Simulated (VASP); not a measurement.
H7C17Cl3: single point with LDA

System: H7C17Cl3, a slab with vacuum.

```
H C Cl
1.0
     5.04874    0.00000    0.00000
     2.52437    4.37234    0.00000
     0.00000    0.00000   16.48643
H C Cl
7 17 3
Direct
  0.16667 0.16667 0.06066
  0.66667 0.16667 0.06066
  0.16667 0.66667 0.06066
  0.66667 0.66667 0.06066
  0.81345 0.81825 0.41465
  0.02274 0.77177 0.56001
  0.10684 0.04034 0.50623
  0.16667 0.16667 0.12738
  0.66667 0.16667 0.12738
  0.16667 0.66667 0.12738
  0.66667 0.66667 0.12738
  0.83333 0.33333 0.15863
  0.33333 0.33333 0.15863
  0.83333 0.83333 0.15863
  0.33333 0.83333 0.15863
  0.83870 0.33714 0.25884
  0.33572 0.33867 0.25317
  0.83970 0.83464 0.25380
  0.33448 0.83313 0.25336
  0.00354 0.00500 0.27442
  0.50190 0.00193 0.27964
  0.00767 0.50513 0.28252
  0.50650 0.50200 0.27376
  0.17656 0.80051 0.51855
  0.46130 0.99171 0.38910
  0.13143 0.61733 0.41384
  0.55296 0.59365 0.55196
```

```yaml
Program: VASP 6.6.1
Task: single point
Functional: LDA
Potentials_or_basis: VASP PAW LDA potentials, release 64 (H, C, Cl)
Cutoff: 520 eV
k_mesh: 3 × 3 × 1
Occupations: gaussian, width 0.05 eV
Spin: no spin polarisation
Dipole_correction: no
Further_INCAR_settings: ALGO = Normal; EDIFF = 1e-06; NBANDS = 67; NELMDL = -8
```

```yaml
Largest_force: 1.850 eV/Å
Band_gap_on_the_k_mesh: 0.14 eV (least direct gap 0.36 eV)
```

Forces on the atoms (eV/Å):
```
H   -0.026 -0.006 -0.262
H    0.035  0.019 -0.285
H   -0.003  0.004 -0.246
H   -0.018 -0.020 -0.257
H    0.003 -0.008 -0.006
H   -0.033 -0.002  0.025
H    0.012  0.045 -0.005
C   -0.017  0.084  1.706
C    0.056  0.021  1.803
C   -0.013 -0.006  1.812
C    0.076 -0.065  1.710
C    0.134  0.094 -1.594
C   -0.050 -0.203 -1.447
C   -0.218  0.061 -1.315
C    0.042  0.016 -1.850
C    0.014  0.008 -0.001
C   -0.005 -0.009  0.015
C   -0.012 -0.002  0.009
C    0.012  0.006  0.012
C   -0.003  0.003  0.036
C    0.000 -0.002  0.079
C   -0.011  0.000  0.039
C   -0.001 -0.003  0.043
C    0.073 -0.060  0.013
Cl   0.013 -0.003 -0.028
Cl  -0.016  0.001  0.011
Cl  -0.043  0.026 -0.019
```

Levels at points of the mesh, in eV from the valence-band top:
```
           k point  band 44  band 45  band 46  band 47  band 48  band 49  band 50  band 51  band 52  band 53
(0.00, 0.00, 0.00)    -3.07    -1.77    -1.76    -0.72    -0.22     0.14     1.59     2.24     2.60     2.75
```

Run time: 11 min on 1 thread of Intel Xeon 8259CL, on a shared host, peak memory 0.4 GiB.

Caveat: the k points lie up to 0.48 Å⁻¹ apart.
